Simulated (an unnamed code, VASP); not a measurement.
# Cd: VASP beside the unnamed code

```
CELL_PARAMETERS angstrom
2.88951 0.00000 0.00000
-1.44475 2.50239 0.00000
0.00000 0.00000 5.61765
ATOMIC_POSITIONS crystal
Cd 0.33333 0.66667 0.25000
Cd 0.66667 0.33333 0.75000
```

Change from the starting cell: equal xx and yy strain of -3 %.

Alike in both runs: task single point; functional PBEsol; k mesh 14 × 14 × 7; occupations fermi-dirac, width 0.05 eV; no spin polarisation.

```csv
,VASP,unnamed code
version,VASP 6.6.1,unnamed code
potentials or method,"VASP PAW PBE potentials, release 64 (Cd), cutoff 520 eV","all-electron LAPW, scalar-relativistic"
```

```tsv
	VASP	unnamed code	unnamed code less VASP
pressure (GPa)	3.6	3.1	-0.49
traceless stress, the component that is largest in VASP (GPa)	-2.42	-2.18	+0.234
```

VASP's potentials were made for PBE, not for PBEsol. The unnamed code ran all-electron here, and VASP with PAW potentials.

Run times:

- unnamed code: 13 s of wall time on 1 thread of an Intel Xeon 6975P-C (Granite Rapids), started by `dft run input.yaml --threads 1 --pin off --max-ram 3072MiB --backend cpu --events-out ev --progress --plain --runs-dir out`.

Each time is that of a single run on a host shared with other jobs, which can slow it. A time includes anything else that the run computed. The unnamed code was a development build.
